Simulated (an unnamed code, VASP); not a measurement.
# ZnO: VASP beside the unnamed code

```
CELL_PARAMETERS angstrom
3.23083 0.00000 0.00000
-1.61541 2.79798 0.00000
0.00000 0.00000 5.01489
ATOMIC_POSITIONS crystal
Zn 0.33333 0.66667 0.00185
Zn 0.66667 0.33333 0.50185
O 0.33333 0.66667 0.42546
O 0.66667 0.33333 0.92546
```

Alike in both runs: task single point; functional LDA; k mesh 12 × 12 × 6; occupations gaussian, width 0.05 eV; no spin polarisation.

|  | VASP | unnamed code |
| --- | --- | --- |
| version | VASP 6.6.1 | unnamed code |
| potentials or method | VASP PAW LDA potentials, release 64 (Zn, O), cutoff 520 eV | scalar-relativistic, plane waves, PAW |
| valence electrons in the cell | 36 | 36 |

The unnamed code gave:

```
gap on the k mesh at the Fermi level (eV)                     : 0.87
least direct gap on the mesh (eV)                             : 0.87
pressure (GPa)                                                : 0.6
traceless stress, the component that is largest in VASP (GPa) : -5.21
rms of the force components (eV/Å)                            : 0.343
```

Q: What did VASP give for the same quantities?

A: gap on the k mesh at the Fermi level (eV): 0.89; least direct gap on the mesh (eV): 0.89; pressure (GPa): 1.7; traceless stress, the component that is largest in VASP (GPa): -5.82; rms of the force components (eV/Å): 0.356.

LDA's correlation is that of Perdew and Zunger in VASP and of Perdew and Wang (1992) in the unnamed code. Atom by atom the forces differ by 0.013 eV/Å (rms over components).

Time and hardware:

- unnamed code: 23 s of wall time on 1 thread of an Arm Neoverse N1, started by `dft run input.yaml --threads 1 --pin off --max-ram 2048MiB --backend cpu --events-out ev --progress --plain --runs-dir out`.

Each time is that of a single run on a shared host, so it is rough. A run may also have computed things that aren't shown. The unnamed code was a development build.
